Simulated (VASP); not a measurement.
Wanted: the native input for a VASP 6.6.1 run.

```
Task                   : relaxation of the atoms
Functional             : PBEsol
Potentials or basis    : VASP PAW PBE potentials, release 64 (Al, Fe)
Cutoff                 : 520 eV
k mesh                 : 11 × 11 × 11
Occupations            : fermi-dirac, width 0.05 eV
Spin                   : collinear spin, ferromagnetic start
Starting moments       : [0.0, 2.5] μB
Dipole correction      : no
Further INCAR settings : ALGO = Normal; EDIFF = 1e-07; IBRION = 2; EDIFFG = -0.015; NSW = 80
```

The structure of AlFe lies in POSCAR:

```
AlFe
1.0
    2.9292720848      0.0000000000      0.0000000000
    0.0000000000      2.9292720848      0.0000000000
    0.0000000000      0.0000000000      2.9292720848
Al Fe
1 1
Direct
    0.0000000000      0.0000000000      0.0000000000
    0.5000000000      0.5000000000      0.5000000000
```

One way to write it, as run:

INCAR

```
PREC     = Accurate       # precision mode
ENCUT    = 520            # plane-wave cutoff, eV
EDIFF    = 1E-7           # SCF threshold, eV
ISMEAR   = -1             # smearing method
SIGMA    = 0.05           # smearing width, eV
LREAL    = False          # projectors in reciprocal space
LASPH    = True           # aspherical terms in the spheres
NELM     = 200            # most SCF steps
ALGO     = Normal         # electronic algorithm
ISIF     = 2              # what is computed and relaxed
LWAVE    = False          # write WAVECAR
LCHARG   = False          # write CHGCAR
ISPIN    = 2              # spin polarisation
MAGMOM   = 0 2.5          # initial moments
LORBIT   = 11             # projections on sites
LMAXMIX  = 4              # l up to which the mixer works
GGA      = PS             # functional
IBRION   = 2              # ionic algorithm
NSW      = 80             # ionic steps
EDIFFG   = -0.015         # ionic threshold
GGA_COMPAT= False        
NELMIN   = 4
```

KPOINTS

```
Automatic mesh
0
Gamma
  11 11 11
```

Potentials or basis: VASP PAW PBE potentials, release 64 (Al, Fe).

The run is started by

```console
$ cat potpaw_PBE.64/Al/POTCAR potpaw_PBE.64/Fe/POTCAR > POTCAR
$ mpirun -np 1 vasp_std > vasp.out
```

It gave:

```
Pressure after relaxing                               : -13.6 GPa
Net moment                                            : 0.72 μB per cell
Site moments                                          : Al -0.03; Fe +0.76 μB
Valence electrons inside the program's atomic spheres : Al 0.80; Fe 7.32
```

Caveat: the relaxation stopped at its first step, so nothing moved; the PAW data sets were made with another functional, which shifts forces and pressure a little.

It took 29 s on 1 thread of Intel Xeon 8481C, on a shared host, peak memory 0.16 GiB.
